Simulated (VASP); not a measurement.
Wanted: the native input for a VASP 6.6.1 run.

| Item | Value |
| --- | --- |
| Task | single point |
| Functional | PBE |
| Potentials or basis | VASP PAW PBE potentials, release 64 (Fe_sv, O_h) |
| Cutoff | 1340 eV |
| k mesh | 10 × 10 × 9 |
| Occupations | fermi-dirac, width 0.05 eV |
| Spin | collinear spin, ferromagnetic start |
| Starting moments | [3.0, 0.0] μB |
| Dipole correction | no |
| Further INCAR settings | ALGO = Normal; EDIFF = 1e-06; NBANDS = 22 |

The structure of FeO lies in POSCAR:

```
FeO
1.0
    2.8636722478      0.0000000000      0.0000000000
   -1.4318361189      2.4800129182      0.0000000000
    0.0000000000      0.0000000000      2.7948022299
Fe O
1 1
Direct
    0.0000000000      0.0000000000      0.0000000000
    0.6666666667      0.3333333333      0.5000000000
```

These files were run (other wordings do the same):

INCAR

```
SYSTEM = FeO
  ALGO = Normal
  EDIFF = 1E-6
  ENCUT = 1340
  GGA = PE
  GGA_COMPAT = .FALSE.
  ISIF = 2
  ISMEAR = -1
  ISPIN = 2
  LASPH = .TRUE.
  LCHARG = .TRUE.
  LELF = .TRUE.
  LMAXMIX = 4
  LORBIT = 11
  LREAL = .FALSE.
  LVHAR = .TRUE.
  LWAVE = .FALSE.
  MAGMOM = 3 0
  NBANDS = 22
  NELM = 200
  PREC = Accurate
  SIGMA = 0.05
```

KPOINTS

```
k-points
0
G
  10 10 9
  0 0 0
```

Potentials or basis: VASP PAW PBE potentials, release 64 (Fe_sv, O_h).

Launch:

```bash
$ cat potpaw_PBE.64/Fe_sv/POTCAR potpaw_PBE.64/O_h/POTCAR > POTCAR
$ mpirun -np 1 vasp_std > vasp.out
```

It gave:

* Pressure: -4.6 GPa
* Band gap on the k mesh: zero (filled and empty bands overlap)
* Net moment: 4.00 μB per cell
* Site moments: Fe +3.47; O +0.27 μB
* Valence electrons inside the program's atomic spheres: Fe 13.60; O 3.34

Caveat: the cell stands under tension; a cell with one magnetic atom can't hold antiferromagnetic order, which such compounds often take; semilocal functionals often make such compounds metallic where correlation or magnetic order opens a gap, which also shifts bond lengths.

It took 5.1 min on 1 thread of AMD EPYC 7R43 64-Core Processor (Zen 3) (shared host), peak memory 0.33 GiB.
